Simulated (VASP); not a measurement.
The system is Be2CdS3.

```
CELL_PARAMETERS angstrom
4.10517 0.00000 0.00000
-2.05258 3.55518 0.00000
0.00000 0.00000 8.13095
ATOMIC_POSITIONS crystal
Be 0.33333 0.66667 0.00000
Be 0.66667 0.33333 0.00000
Cd 0.00000 0.00000 0.50000
S 0.00000 0.00000 0.23383
S 0.00000 0.00000 0.76617
S 0.00000 0.00000 0.00000
```

The cell was generated, and may not be a known phase.

| Item | Value |
| --- | --- |
| Program | VASP 6.6.1 |
| Task | relaxation of cell and atoms |
| Functional | PBE |
| Potentials or basis | VASP PAW PBE potentials, release 64 (Be, Cd, S) |
| Cutoff | 600 eV |
| k mesh | 3 × 3 × 2 |
| Occupations | gaussian, width 0.15 eV |
| Spin | no spin polarisation |

At the start: pressure 15.8 GPa; volume 19.78 Å³/atom.

**Question.** Where does the relaxation end?

**Answer.** Over 9 steps the energy falls by 564.7 meV/atom and the volume is 20.68 Å³/atom (+4.6 %); space group P6/mmm (No. 191, to 0.1 Å) before and after.

Step by step:
```
step  energy change (eV)  largest force (eV/Å)  pressure (GPa)  volume (Å³)
   1              0.0000                4.8798           15.78       118.67
   2             -2.5044                1.6220           -3.51       149.05
   3             -3.2385                0.7320           -1.18       133.78
   4             -3.2379                0.7086           -1.27       134.09
   5             -3.3036                0.5213           -1.19       131.37
   6             -3.3288                0.3909           -0.99       128.67
   7             -3.3808                0.2638            0.09       124.60
   8             -3.3833                0.1923            0.48       123.64
   9             -3.3881                0.0322            0.21       124.10
```

Final structure:
```xyz
6
Lattice="3.8953 0.0000 0.0000 -1.9477 3.3735 0.0000 0.0000 0.0000 9.4441" Properties=species:S:1:pos:R:3 pbc="T T T"
Be    0.0000    2.2490    9.4441
Be    1.9477    1.1245    0.0000
Cd    3.8953    0.0000    4.7221
S     3.8953    0.0000    2.2612
S     0.0000    0.0000    7.1829
S     3.8953    0.0000    9.4441
```

Caveat: the k points lie up to 0.62 Å⁻¹ apart in the final cell, too coarse for converged energies and pressures of a metal; a cell axis changed by over 15 % at a fixed basis, so the end point is rough; the relaxation stopped at a loose force limit of 0.08 eV/Å, so its end isn't a converged minimum.

Cost: the PBE cell relaxation behind this (6 atoms in its input) took 4.6 min on one MPI rank of Intel Xeon 8481C. Command: `mpirun -np 1 vasp_std > vasp.out`. The host was shared, so the time is rough.
